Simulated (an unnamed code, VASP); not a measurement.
TiSi8Mo3 in VASP and in the unnamed code

```
CELL_PARAMETERS angstrom
2.28333 -3.96424 0.00000
2.28333 3.96424 0.00000
0.00000 0.00000 9.10010
ATOMIC_POSITIONS crystal
Ti 0.00000 0.00000 0.00000
Si 0.66766 0.33234 0.00000
Si 0.16526 0.83474 0.75037
Si 0.66616 0.33384 0.50000
Si 0.16526 0.83474 0.24963
Si 0.33234 0.66766 0.00000
Si 0.83474 0.16526 0.75037
Si 0.33384 0.66616 0.50000
Si 0.83474 0.16526 0.24963
Mo 0.50000 0.50000 0.74941
Mo 0.00000 0.00000 0.50000
Mo 0.50000 0.50000 0.25059
```

Alike in both runs: functional PBE; k mesh 10 × 10 × 4; occupations gaussian, width 0.1 eV; no spin polarisation.

The unnamed code relaxed the structure, and its values are those at the end. VASP's run is a single point on that final structure, the one shown.

```csv
,VASP,unnamed code
version,VASP 6.6.1,unnamed code
potentials or method,"VASP PAW PBE potentials, release 64 (Ti_sv, Si, Mo_sv)","scalar-relativistic, plane waves, PAW"
plane-wave cutoff (eV),520,420
valence electrons in the cell,86,86
```

The unnamed code gave:

```
gap on the k mesh at the Fermi level (eV) : none
pressure (GPa)                            : 0.0
```

Estimate VASP's values.

gap on the k mesh at the Fermi level (eV): none; pressure (GPa): 0.1.

A gap of «none» marks a metal or a gap that the smearing closes.

Run times:

|  | VASP | unnamed code |
| --- | --- | --- |
| wall time | not given | 9.1 min |
| run on | 1 core | 1 thread |
| processor | Intel Xeon 8259CL | Intel Xeon at 2.5 GHz (Skylake/Cascade Lake) |
| launch command | `mpirun -np 1 vasp_std > vasp.out` | `dft run input.yaml --threads 1 --pin off --max-ram 2560MiB --backend cpu --events-out ev --progress --plain --runs-dir out` |

Each time is that of a single run on a shared host, so it is rough. The unnamed code's time covers its whole relaxation, of 5 steps. The unnamed code was a development build.
